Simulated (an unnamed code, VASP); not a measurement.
**Two plane-wave programs on SiO2**

```
Si O
1.0
    -2.51348    2.51371    3.68920
     2.51368   -2.51347    3.68918
     2.51343    2.51342   -3.68905
Si O
2 4
Direct
  0.01951 0.99327 0.01245
  0.76950 0.24328 0.51245
  0.98644 0.61827 0.85445
  0.39450 0.21021 0.35444
  0.80252 0.11834 0.17046
  0.89456 0.02628 0.67045
```

Alike in both runs: functional PBE; k mesh 6 × 6 × 6; occupations gaussian, width 0.02 eV; no spin polarisation.

The unnamed code relaxed the structure, and its values are those at the end. VASP's run is a single point on that final structure, the one shown.

|  | VASP | unnamed code |
| --- | --- | --- |
| version | VASP 6.6.1 | unnamed code |
| potentials or method | VASP PAW PBE potentials, release 64 (Si, O) | scalar-relativistic, plane waves, PAW |
| plane-wave cutoff (eV) | 600 | 420 |
| valence electrons in the cell | 32 | 32 |

The unnamed code gave:

* gap on the k mesh at the Fermi level (eV): 5.73
* least direct gap on the mesh (eV): 5.73
* pressure (GPa): 0.0
* rms of the force components (eV/Å): 0.001

Task: Which values does VASP return?

Result: gap on the k mesh at the Fermi level (eV): 5.73; least direct gap on the mesh (eV): 5.73; pressure (GPa): -0.1; rms of the force components (eV/Å): 0.004.

The functional is the same, so the differences come from potentials, cutoffs and numerics.

How long it took:

- unnamed code: 6.3 min of wall time on 1 thread of an Arm Neoverse V2, started by `dft run input.yaml --threads 1 --pin off --max-ram 2560MiB --backend cpu --events-out ev --progress --plain --runs-dir out`.

Each time is that of a single run on a host shared with other jobs, which can slow it. The unnamed code's time covers its whole relaxation, of 14 steps. The unnamed code was a development build. These times show the scale of the cost.
